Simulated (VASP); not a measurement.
A run of VASP 6.6.1:

Contents of INCAR:

```
SYSTEM = ZrPdSe4
PREC = Accurate
ENCUT = 520
EDIFF = 1E-6
ISMEAR = 0
SIGMA = 0.1
LREAL = .False.
LASPH = .True.
NELM = 100
ALGO = Normal
ISIF = 2
LWAVE = .False.
LCHARG = .False.
GGA = PE
NBANDS = 32
```

KPOINTS

```
regular mesh
0
Gamma
  3 3 4
  0 0 0
```

Contents of POSCAR:

```
ZrPdSe4
1.0
    6.0813303200      0.0000000000      0.0000000000
   -3.0406651600      5.2665865400      0.0000000000
    0.0000000000      0.0000000000      4.7168312200
Zr Pd Se
1 1 4
Direct
    0.3333333300      0.6666666700      0.0000000000
    0.0000000000      0.0000000000      0.0000000000
    0.6666666700      0.3333333300      0.0000000000
    0.5030135000      0.0060270000      0.5000000000
    0.9939730000      0.4969865000      0.5000000000
    0.5030135000      0.4969865000      0.5000000000
```

Potentials or basis: VASP PAW PBE potentials, release 64 (Zr_sv, Pd, Se).

The run is started by

```sh
$ cat potpaw_PBE.64/Zr_sv/POTCAR potpaw_PBE.64/Pd/POTCAR potpaw_PBE.64/Se/POTCAR > POTCAR
$ mpirun -np 1 vasp_std > vasp.out
```

Hardware: 1 thread of Intel(R) Xeon(R) 6975P-C (Granite Rapids) (shared host).

How long does it take, and how much memory?

It took 40 s on 1 thread of Intel(R) Xeon(R) 6975P-C (Granite Rapids), with other jobs on the host, peak memory 0.28 GiB. Counts: scf iterations 16, k points 9.
